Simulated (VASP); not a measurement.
## Se: single point with PBE

Se:

```
Se
1.0
     5.64287    3.25791    1.46642
    -5.64287    3.25791    1.46642
     0.00000   -6.51583    1.46642
Se
6
Direct
  0.28066 0.16251 0.91818
  0.91818 0.28066 0.16251
  0.16251 0.91818 0.28066
  0.71934 0.83749 0.08182
  0.08182 0.71934 0.83749
  0.83749 0.08182 0.71934
```

```yaml
Program: VASP 6.6.1
Task: single point
Functional: PBE
Potentials_or_basis: VASP PAW PBE potentials, release 64 (Se)
Cutoff: 520 eV
k_mesh: 6 × 6 × 6
Occupations: fermi-dirac, width 0.01 eV
Spin: no spin polarisation
```

* Pressure: 4.1 GPa
* Largest force: 0.748 eV/Å
* Band gap on the k mesh: 1.23 eV (least direct gap 1.46 eV)

Forces on the atoms (eV/Å):
```
Se   0.222  0.525  0.485
Se  -0.565 -0.070  0.485
Se   0.343 -0.454  0.485
Se  -0.222 -0.525 -0.485
Se   0.565  0.070 -0.485
Se  -0.343  0.454 -0.485
```

Stress tensor (GPa, compression positive):
```
4.47 0.00 0.00
0.00 4.47 0.00
0.00 0.00 3.33
```

Levels at points of the mesh, in eV from the valence-band top:
```tsv
k point	band 16	band 17	band 18	band 19	band 20	band 21
(0.00, 0.00, 0.00)	-0.82	-0.72	-0.72	1.79	1.79	2.66
(0.50, 0.00, 0.00)	-0.94	-0.38	-0.36	1.73	1.90	2.66
(0.50, 0.50, 0.00)	-1.21	-0.94	-0.39	1.50	1.76	2.33
(0.50, 0.50, 0.50)	-1.34	-1.34	0.00	1.46	1.46	1.88
```

Run time: 2.2 min on 1 thread of Intel(R) Xeon(R) Platinum 8488C (Sapphire Rapids), with other jobs on the host, peak memory 0.38 GiB.

Caveat: the cell stands under pressure; this functional lacks dispersion, which holds the molecules together, so the pressure and a relaxed volume are unreliable. A k mesh can miss the band edges.
